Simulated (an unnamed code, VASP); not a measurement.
One calculation of SnO, two programs

```
CELL_PARAMETERS angstrom
3.80538 0.00000 0.00000
0.00000 3.80538 0.00000
0.00000 0.00000 4.75319
ATOMIC_POSITIONS crystal
Sn 0.99071 0.49071 0.24240
Sn 0.50929 0.00929 0.75760
O 0.00139 0.99861 0.00000
O 0.49861 0.50139 0.00000
```

Change from the starting cell: mode 4 (112.6 1/cm) frozen in, largest displacement +0.050 Å.

Alike in both runs: task single point; functional PBEsol; k mesh 12 × 12 × 10; occupations gaussian, width 0.15 eV; no spin polarisation.

|  | VASP | unnamed code |
| --- | --- | --- |
| version | VASP 6.6.1 | unnamed code |
| potentials or method | VASP PAW PBE potentials, release 64 (Sn_d, O) | scalar-relativistic, plane waves, PAW |
| plane-wave cutoff (eV) | 520 | 420 |
| valence electrons in the cell | 40 | 40 |

The unnamed code gave:

| Quantity | Value |
| --- | --- |
| gap on the k mesh at the Fermi level (eV) | none |
| pressure (GPa) | 0.1 |
| traceless stress, the component that is largest in VASP (GPa) | 0.82 |
| rms of the force components (eV/Å) | 0.114 |

Which values does VASP return?

gap on the k mesh at the Fermi level (eV): none; pressure (GPa): 0.3; traceless stress, the component that is largest in VASP (GPa): 0.85; rms of the force components (eV/Å): 0.125.

VASP's potentials were made for PBE, not for PBEsol. Atom by atom the forces differ by 0.035 eV/Å (rms over components). A gap of «none» marks a metal or a gap that the smearing closes.

Time and hardware:

|  | VASP | unnamed code |
| --- | --- | --- |
| wall time | not given | 8.3 s |
| run on | 1 core | 2 threads |
| processor | virtual AMD Turin | Intel Xeon 6975P-C (Granite Rapids) |
| launch command | `mpirun -np 1 vasp_std > vasp.out` | `dft run input.yaml --threads 2 --pin off --max-ram 5120MiB --backend cpu --events-out ev --progress --plain --runs-dir out` |

Each time is that of a single run on a shared host, so it is rough. A time includes anything else that the run computed. The unnamed code was a development build.
